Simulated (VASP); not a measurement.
# Al3BP4 (Pmn2_1) in VASP: further runs

Al3BP4 is run at these levels: PBE; tasks: single point, relaxation of cell and atoms.

Program: VASP 6.6.1. These are calculated values, not measurements. Logs are shortened: lines on timing, memory, paths and dates and some standing lists are left out, and cuts for length are marked.

### 1 The cell of the first run

Symmetry: Pmn2_1, No. 31, orthorhombic system. The conventional cell has a = 7.431 Å, b = 6.433 Å, c = 6.119 Å, α = 90.00°, β = 90.00°, γ = 90.00°. Al (site symmetry m) has 4 P at 2.38 to 2.43 Å within 3.1 Å. Al (site symmetry 1) has 4 P at 2.35 to 2.39 Å within 3.1 Å. Within 2.7 Å of B (site symmetry m) lie 4 P at 2.00 to 2.02 Å. Within 2.7 Å of P (site symmetry m) lie 1 B at 2.02 Å and 3 Al at 2.35 to 2.38 Å. P (site symmetry 1) has 1 B at 2.02 Å and 3 Al at 2.38 to 2.43 Å within 2.7 Å. P (site symmetry m) has 1 B at 2.00 Å and 3 Al at 2.37 to 2.40 Å within 2.7 Å.

### 2 Single point, PBE

Input file INCAR:

```
SYSTEM = Al3BP4
PREC = Accurate ; ENCUT = 520
EDIFF = 1E-6 ; ISMEAR = 0
SIGMA = 0.02 ; LREAL = Auto
LASPH = .TRUE. ; NELM = 60
ALGO = Normal ; ISIF = 2
LWAVE = .FALSE. ; LCHARG = .FALSE.
GGA = PE ; NBANDS = 46
```

Input file KPOINTS:

```
regular mesh
0
G
  4 4 6
  0 0 0
```

Input file POSCAR:

```
Al3BP4
1.0
    7.4312877545      0.0000000000      0.0000000000
    0.0000000000      6.4330266910      0.0000000000
    0.0000000000      0.0000000000      6.1194445222
Al B P
6 2 8
Direct
    0.5000000000      0.8464763012      0.9976632454
    0.7475112270      0.6727793778      0.4989567206
    0.2524887730      0.6727793778      0.4989567206
    0.0000000000      0.1535236988      0.4976632454
    0.2475112270      0.3272206222      0.9989567206
    0.7524887730      0.3272206222      0.9989567206
    0.0000000000      0.8288054037      0.9983944339
    0.5000000000      0.1711945963      0.4983944339
    0.0000000000      0.8213518396      0.3278249925
    0.2210181706      0.6807675066      0.8877249390
    0.7789818294      0.6807675066      0.8877249390
    0.5000000000      0.8786294446      0.3877540089
    0.5000000000      0.1786481604      0.8278249925
    0.7210181706      0.3192324934      0.3877249390
    0.2789818294      0.3192324934      0.3877249390
    0.0000000000      0.1213705554      0.8877540089
```

Potentials or basis: VASP PAW PBE potentials, release 64 (Al, B, P).

The run is started by

```bash
$ cat potpaw_PBE.64/Al/POTCAR potpaw_PBE.64/B/POTCAR potpaw_PBE.64/P/POTCAR > POTCAR
$ mpirun -np 1 vasp_std > vasp.out
```

OUTCAR:

```text
SYSTEM = Al3BP4
   PREC = Accurate
   ENCUT = 520
   EDIFF = 1E-6
   ISMEAR = 0
   LREAL = Auto
   LASPH = .TRUE.
   NELM = 60
   ISIF = 2
   GGA = PE

 ion  position               nearest neighbor table
   1  0.500  0.846  0.998-  13 2.38  12 2.40  10 2.43  11 2.43
   2  0.748  0.673  0.499-   9 2.35  12 2.37  14 2.38  11 2.39
   3  0.252  0.673  0.499-   9 2.35  12 2.37  15 2.38  10 2.39
   4  0.000  0.154  0.498-   9 2.38  16 2.40  15 2.43  14 2.43
   5  0.248  0.327  0.999-  13 2.35  16 2.37  10 2.38  15 2.39
   6  0.752  0.327  0.999-  13 2.35  16 2.37  11 2.38  14 2.39
[... 8 lines left out ...]
  15  0.279  0.319  0.388-   8 2.02   3 2.38   5 2.39   4 2.43
  16  0.000  0.121  0.888-   7 2.00   6 2.37   5 2.37   4 2.40

  LATTYP: Found a simple orthorhombic cell.
 ALAT       =     6.1194445222
 B/A-ratio  =     1.0512435676
 C/A-ratio  =     1.2143729267

  Lattice vectors:

 A1 = (   0.0000000000,   0.0000000000,  -6.1194445222)
 A2 = (   0.0000000000,   6.4330266910,   0.0000000000)
 A3 = (   7.4312877545,   0.0000000000,   0.0000000000)

Analysis of symmetry for initial positions (statically):
=====================================================================
 Subroutine PRICEL returns:
 Original cell was already a primitive cell.

 Routine SETGRP: Setting up the symmetry group for a
 simple orthorhombic supercell.

 Subroutine GETGRP returns: Found  4 space group operations
 (whereof  2 operations were pure point group operations)
 out of a pool of  8 trial point group operations.

The static configuration has the point symmetry C_1h.
 The point group associated with its full space group is C_2v.

Analysis of symmetry for dynamics (positions and initial velocities):
=====================================================================
 Subroutine PRICEL returns:
 Original cell was already a primitive cell.

 Routine SETGRP: Setting up the symmetry group for a
 simple orthorhombic supercell.

 Subroutine GETGRP returns: Found  4 space group operations
 (whereof  2 operations were pure point group operations)
 out of a pool of  8 trial point group operations.

The dynamic configuration has the point symmetry C_1h.
 The point group associated with its full space group is C_2v.

 Subroutine INISYM returns: Found  4 space group operations
 (whereof  2 operations are pure point group operations),
 and found     1 'primitive' translations

----------------------------------------------------------------------------------------

                                     Primitive cell

  volume of cell :     292.5442

  direct lattice vectors                    reciprocal lattice vectors
     7.431287754  0.000000000  0.000000000     0.134566179  0.000000000  0.000000000
     0.000000000  6.433026691  0.000000000     0.000000000  0.155447824  0.000000000
     0.000000000  0.000000000  6.119444522     0.000000000  0.000000000  0.163413525

  length of vectors
     7.431287754  6.433026691  6.119444522     0.134566179  0.155447824  0.163413525

  position of ions in fractional coordinates (direct lattice)
     0.500000000  0.846476301  0.997663245
     0.747511227  0.672779378  0.498956721
     0.252488773  0.672779378  0.498956721
     0.000000000  0.153523699  0.497663245
     0.247511227  0.327220622  0.998956721
     0.752488773  0.327220622  0.998956721
[... 8 lines left out ...]
     0.278981829  0.319232493  0.387724939
     0.000000000  0.121370555  0.887754009

  ion indices of the primitive-cell ions
   primitive index   ion index
                 1           1
                 2           2
                 3           3
                 4           4
                 5           5
                 6           6
[... 8 lines left out ...]
                15          15
                16          16

----------------------------------------------------------------------------------------

 KPOINTS: regular mesh

Automatic generation of k-mesh.
 Grid dimensions read from file:
 generate k-points for:    4    4    6

 Generating k-lattice:

[... 44 lines left out ...]
  energy-cutoff  :      520.00
  volume of cell :      292.54
 maximum number of plane-waves:      7924
 NGX is ok and might be reduce to    56

 number of electron      64.0000000 magnetization

 Free energy of the ion-electron system (eV)
  ---------------------------------------------------
  ext. energy  EPLUGINS =         0.00000000
  ---------------------------------------------------
  free energy    TOTEN  =       -86.42782742 eV

  energy without entropy =      -86.42782742  energy(sigma->0) =      -86.42782742

 E-fermi :   5.4880     XC(G=0):  -9.5042

 val. band max:        5.3672008852   @ k =   0.0000   0.0000   0.0000
 cond. band min:       6.6672824326   @ k =   0.0000   0.5000   0.0000
 fundamental gap:      1.3000815474
 Fermi energy:         5.4879910412

 k-point     1 :       0.0000    0.0000    0.0000
  band No.  band energies     occupation
      1      -7.3912      2.00000
      2      -6.3000      2.00000
      3      -5.1973      2.00000
      4      -5.0635      2.00000
      5      -4.9713      2.00000
      6      -4.4291      2.00000
[... 36 lines left out ...]
     43       9.6194      0.00000
     44       9.8177      0.00000

 k-point     2 :       0.2500    0.0000    0.0000
  band No.  band energies     occupation
      1      -7.2769      2.00000
      2      -6.5320      2.00000
      3      -5.2207      2.00000
      4      -4.9709      2.00000
      5      -4.6819      2.00000
      6      -4.5621      2.00000
[... 36 lines left out ...]
     43       9.5910      0.00000
     44       9.9857      0.00000

 k-point     3 :       0.5000    0.0000    0.0000
  band No.  band energies     occupation
      1      -6.9567      2.00000
      2      -6.9567      2.00000
      3      -4.9659      2.00000
      4      -4.9659      2.00000
      5      -4.7257      2.00000
      6      -4.7257      2.00000
[... 976 lines left out ...]
     43       9.3356      0.00000
     44       9.5430      0.00000

 k-point    24 :       0.5000    0.2500    0.3333
  band No.  band energies     occupation
      1      -6.6322      2.00000
      2      -6.6315      2.00000
      3      -5.3562      2.00000
      4      -5.3490      2.00000
      5      -5.0057      2.00000
      6      -4.9952      2.00000
[... 36 lines left out ...]
     43       9.7163      0.00000
     44       9.8922      0.00000

 [... further k-points ...]

 [bands above 44 left out]

------------------------ aborting loop because EDIFF is reached ----------------------------------------

  FORCE on cell =-STRESS in cart. coord.  units (eV):
  Direction    XX          YY          ZZ          XY          YZ          ZX
  --------------------------------------------------------------------------------------
  -------------------------------------------------------------------------------------
  Total       -0.1320039     -0.1981264     -0.1346952      0.0000000      0.0000000      0.0000000
  in kB       -0.7229461     -1.0850791     -0.7376858      0.0000000      0.0000000      0.0000000
  external PRESSURE =      -0.8485703 kB  Pullay stress =       0.0000000 kB

 VOLUME and BASIS-vectors are now :
 -----------------------------------------------------------------------------
  energy-cutoff  :      520.00
  volume of cell :      292.54
      direct lattice vectors                 reciprocal lattice vectors
     7.431287754  0.000000000  0.000000000     0.134566179  0.000000000  0.000000000
     0.000000000  6.433026691  0.000000000     0.000000000  0.155447824  0.000000000
     0.000000000  0.000000000  6.119444522     0.000000000  0.000000000  0.163413525

 POSITION                                       TOTAL-FORCE (eV/Angst)
 -----------------------------------------------------------------------------------
      3.71564      5.44540      6.10514         0.000000     -0.005061     -0.001269
      5.55497      4.32801      3.05334         0.000744     -0.000801     -0.002373
      1.87632      4.32801      3.05334        -0.000744     -0.000801     -0.002373
      0.00000      0.98762      3.04542         0.000000      0.005061     -0.001269
      1.83933      2.10502      6.11306         0.000744      0.000801     -0.002373
      5.59196      2.10502      6.11306        -0.000744      0.000801     -0.002373
[... 8 lines left out ...]
      2.07319      2.05363      2.37266        -0.005399      0.000768      0.002628
      0.00000      0.78078      5.43256         0.000000      0.009676     -0.003559
 -----------------------------------------------------------------------------------
    total drift:                               -0.000000     -0.000000     -0.014992

  FREE ENERGIE OF THE ION-ELECTRON SYSTEM (eV)
  ---------------------------------------------------
  free  energy   TOTEN  =       -86.4278274204 eV

  energy  without entropy=      -86.4278274204  energy(sigma->0) =      -86.42782742
```

Wall time 3.8 min (1 thread of Intel Xeon 6975P-C (Granite Rapids), shared host); peak memory 0.51 GiB.

Results:

```yaml
Free_energy: -86.4278 eV
Pressure: -0.1 GPa
Largest_force: 0.010 eV/Å
Band_gap_on_the_k_mesh: 1.30 eV (least direct gap 1.41 eV)
```

Forces in eV/Å, atoms in the order of the input:
```
Al   0.000 -0.005 -0.001
Al   0.001 -0.001 -0.002
Al  -0.001 -0.001 -0.002
Al   0.000  0.005 -0.001
Al   0.001  0.001 -0.002
Al  -0.001  0.001 -0.002
B    0.000 -0.009  0.003
B    0.000  0.009  0.003
P    0.000  0.001  0.002
P    0.005 -0.001  0.003
P   -0.005 -0.001  0.003
P    0.000 -0.010 -0.004
P    0.000 -0.001  0.002
P    0.005  0.001  0.003
P   -0.005  0.001  0.003
P    0.000  0.010 -0.004
```

A k mesh can miss the band edges.

### 3 Single point, PBE

Input file INCAR:

```
PREC = Accurate
ENCUT = 520
EDIFF = 1E-6
ISMEAR = 0
SIGMA = 0.01
LREAL = Auto
LASPH = T
NELM = 60
ALGO = Normal
ISIF = 2
LWAVE = F
LCHARG = F
GGA = PE
NBANDS = 46
```

Input file KPOINTS:

```
regular mesh
0
Gamma
  4 4 6
```

Input file POSCAR:

```
Al3BP4
1.0
    7.4332562104      0.0000000000      0.0000000000
    0.0000000000      6.4321680521      0.0000000000
    0.0000000000      0.0000000000      6.1199985805
Al B P
6 2 8
Direct
    0.5000000000      0.8462573047      0.9976323484
    0.7475347544      0.6728152207      0.4989442268
    0.2524652456      0.6728152207      0.4989442268
    0.0000000000      0.1537426953      0.4976323484
    0.2475347544      0.3271847793      0.9989442268
    0.7524652456      0.3271847793      0.9989442268
    0.0000000000      0.8287088279      0.9984161925
    0.5000000000      0.1712911721      0.4984161925
    0.0000000000      0.8214373630      0.3278735951
    0.2210640230      0.6807414013      0.8877392067
    0.7789359770      0.6807414013      0.8877392067
    0.5000000000      0.8785364880      0.3877109968
    0.5000000000      0.1785626370      0.8278735951
    0.7210640230      0.3192585987      0.3877392067
    0.2789359770      0.3192585987      0.3877392067
    0.0000000000      0.1214635120      0.8877109968
```

Potentials or basis: VASP PAW PBE potentials, release 64 (Al, B, P).

The run is started by

```bash
$ cat potpaw_PBE.64/Al/POTCAR potpaw_PBE.64/B/POTCAR potpaw_PBE.64/P/POTCAR > POTCAR
$ mpirun -np 1 vasp_std > vasp.out
```

Wall time 4.2 min (1 thread of Intel Xeon 6975P-C (Granite Rapids), shared host); peak memory 0.51 GiB.

The run converged. Its results:

```yaml
Free_energy: -86.4278 eV
Pressure: -0.1 GPa
Largest_force: 0.003 eV/Å
Band_gap_on_the_k_mesh: 1.30 eV (least direct gap 1.41 eV)
```

Forces in eV/Å, atoms in the order of the input:
```
Al   0.000  0.003  0.000
Al   0.001  0.001 -0.001
Al  -0.001  0.001 -0.001
Al   0.000 -0.003  0.000
Al   0.001 -0.001 -0.001
Al  -0.001 -0.001 -0.001
B    0.000  0.000  0.001
B    0.000  0.000  0.001
P    0.000  0.000  0.000
P   -0.001 -0.001  0.000
P    0.001 -0.001  0.000
P    0.000  0.001  0.000
P    0.000  0.000  0.000
P   -0.001  0.001  0.000
P    0.001  0.001  0.000
P    0.000 -0.001  0.000
```

Levels at points of the mesh, in eV from the valence-band top:
```
           k point  band 30  band 31  band 32  band 33  band 34  band 35
(0.00, 0.00, 0.00)    -0.29    -0.12     0.00     1.41     2.03     2.21
(0.50, 0.00, 0.00)    -0.96    -0.73    -0.73     1.94     1.94     3.17
(0.00, 0.50, 0.00)    -0.98    -0.61    -0.44     1.30     1.79     2.16
(0.50, 0.50, 0.00)    -1.39    -1.19    -1.19     2.54     2.54     2.83
(0.00, 0.00, 0.50)    -0.73    -0.64    -0.64     1.65     1.65     2.38
(0.50, 0.00, 0.50)    -1.40    -1.24    -1.24     2.17     2.17     3.00
(0.00, 0.50, 0.50)    -1.47    -1.06    -1.06     1.70     1.70     2.23
(0.50, 0.50, 0.50)    -1.72    -1.56    -1.56     2.36     2.36     2.91
```

A k mesh can miss the band edges.

### 4 Relaxation of cell and atoms, PBE

Input file INCAR:

```
SYSTEM = Al3BP4
  ALGO = Normal
  EDIFF = 1E-6
  EDIFFG = -0.01
  ENCUT = 600
  GGA = PE
  IBRION = 2
  ISIF = 3
  ISMEAR = 0
  LASPH = .True.
  LCHARG = .False.
  LREAL = Auto
  LWAVE = .False.
  NELM = 60
  NSW = 100
  PREC = Accurate
  SIGMA = 0.02
```

Input file KPOINTS:

```
k-points
0
Gamma
  4 4 6
  0 0 0
```

Input file POSCAR:

```
Al3BP4
1.0
    7.4348637193      0.0000000000      0.0000000000
    0.0000000000      6.4271672630      0.0000000000
    0.0000000000      0.0000000000      6.1183849586
Al B P
6 2 8
Direct
    0.5000000000      0.8465765176      0.9977219271
    0.7476523033      0.6730162291      0.4990034384
    0.2523476967      0.6730162291      0.4990034384
    0.0000000000      0.1534234824      0.4977219271
    0.2476523033      0.3269837709      0.9990034384
    0.7523476967      0.3269837709      0.9990034384
    0.0000000000      0.8288849606      0.9982958057
    0.5000000000      0.1711150394      0.4982958057
    0.0000000000      0.8213168364      0.3276568034
    0.2209926734      0.6809097915      0.8878084452
    0.7790073266      0.6809097915      0.8878084452
    0.5000000000      0.8784597206      0.3877016965
    0.5000000000      0.1786831636      0.8276568034
    0.7209926734      0.3190902085      0.3878084452
    0.2790073266      0.3190902085      0.3878084452
    0.0000000000      0.1215402794      0.8877016965
```

The run is started by

```bash
$ cat potpaw_PBE.64/Al/POTCAR potpaw_PBE.64/B/POTCAR potpaw_PBE.64/P/POTCAR > POTCAR
$ mpirun -np 1 vasp_std > vasp.out
```

It took 24 min on 1 thread of Oxide Virtual Turin-like, shared host; peak memory 0.56 GiB.

Results (log left out):

```yaml
Free_energy: -86.4310 eV
Relaxed_volume: 18.27 Å³/atom
Relaxed_cell: a = 7.432 Å, b = 6.428 Å, c = 6.118 Å, α = 90.00°, β = 90.00°, γ = 90.00°
Space_group_after_relaxing_to_0.1_Å: Pmn2_1 (No. 31)
Energy_gained_by_relaxing: 0.0 meV/atom
Ionic_steps: 2
Pressure_after_relaxing: 0.0 GPa
Largest_force_after_relaxing: 0.010 eV/Å
Band_gap_on_the_k_mesh: 1.30 eV (least direct gap 1.41 eV)
```

Forces in eV/Å, atoms in the order of the input:
```
Al   0.000 -0.006 -0.002
Al  -0.004 -0.009  0.000
Al   0.004 -0.009  0.000
Al   0.000  0.006 -0.002
Al  -0.004  0.009  0.000
Al   0.004  0.009  0.000
B    0.000 -0.002  0.002
B    0.000  0.002  0.002
P    0.000  0.005  0.006
P    0.001 -0.004 -0.003
P   -0.001 -0.004 -0.003
P    0.000  0.006  0.000
P    0.000 -0.005  0.006
P    0.001  0.004 -0.003
P   -0.001  0.004 -0.003
P    0.000 -0.006  0.000
```

Step by step:
| step | energy change (eV) | largest force (eV/Å) | pressure (GPa) | volume (Å³) |
| --- | --- | --- | --- | --- |
| 1 | 0.0000 | 0.0195 | -0.02 | 292.37 |
| 2 | -0.0002 | 0.0096 | 0.01 | 292.28 |

Final structure:
```
Al B P
1.0
     7.43154    0.00000    0.00000
     0.00000    6.42812    0.00000
     0.00000    0.00000    6.11828
Al B P
6 2 8
Direct
  0.50000 0.84644 0.99768
  0.74760 0.67289 0.49899
  0.25240 0.67289 0.49899
  0.00000 0.15356 0.49768
  0.24760 0.32711 0.99899
  0.75240 0.32711 0.99899
  0.00000 0.82882 0.99834
  0.50000 0.17118 0.49834
  0.00000 0.82131 0.32768
  0.22105 0.68083 0.88780
  0.77895 0.68083 0.88780
  0.50000 0.87843 0.38772
  0.50000 0.17869 0.82768
  0.72105 0.31917 0.38780
  0.27895 0.31917 0.38780
  0.00000 0.12157 0.88772
```

Levels at points of the mesh, in eV from the valence-band top:
```
           k point  band 28  band 29  band 30  band 31  band 32  band 33  band 34  band 35  band 36  band 37
(0.00, 0.00, 0.00)    -1.21    -0.77    -0.29    -0.12     0.00     1.40     2.03     2.21     2.46     2.78
(0.50, 0.00, 0.00)    -1.81    -0.96    -0.96    -0.73    -0.73     1.94     1.94     3.17     3.17     3.28
(0.00, 0.50, 0.00)    -1.21    -1.02    -0.97    -0.62    -0.44     1.30     1.79     2.16     2.34     3.14
(0.50, 0.50, 0.00)    -1.57    -1.39    -1.39    -1.19    -1.19     2.54     2.54     2.84     2.84     3.41
(0.00, 0.00, 0.50)    -1.42    -0.73    -0.73    -0.64    -0.64     1.65     1.65     2.38     2.38     2.98
(0.50, 0.00, 0.50)    -1.50    -1.40    -1.40    -1.24    -1.24     2.17     2.17     3.00     3.00     3.37
(0.00, 0.50, 0.50)    -1.74    -1.47    -1.47    -1.06    -1.06     1.70     1.70     2.23     2.23     2.37
(0.50, 0.50, 0.50)    -1.88    -1.72    -1.72    -1.56    -1.56     2.36     2.36     2.92     2.92     3.05
```

A k mesh can miss the band edges.

### 5 Summary

| task | cell | cutoff (eV) | smearing | gap on the mesh (eV) | pressure (GPa) | largest force (eV/Å) |
| --- | --- | --- | --- | --- | --- | --- |
| single point | a = 7.431, b = 6.433, c = 6.119 Å, 16 atoms, atomic positions A | 520 | gaussian 0.02 eV | 1.30 | -0.1 | 0.01 |
| single point | a = 7.433, b = 6.432, c = 6.120 Å, 16 atoms, atomic positions B | 520 | gaussian 0.01 eV | 1.30 | -0.1 | - |
| relaxation of cell and atoms | relaxed from a = 7.435, b = 6.427, c = 6.118 Å, 16 atoms, atomic positions C | 600 | gaussian 0.02 eV | 1.30 | 0.0 | 0.01 |

Alike in all rows: level PBE; potentials or basis VASP PAW PBE potentials, release 64 (Al, B, P); no spin polarisation; k mesh 4 × 4 × 6.

Total energies depend on the potentials used, so only differences within one code and one set of settings carry meaning.
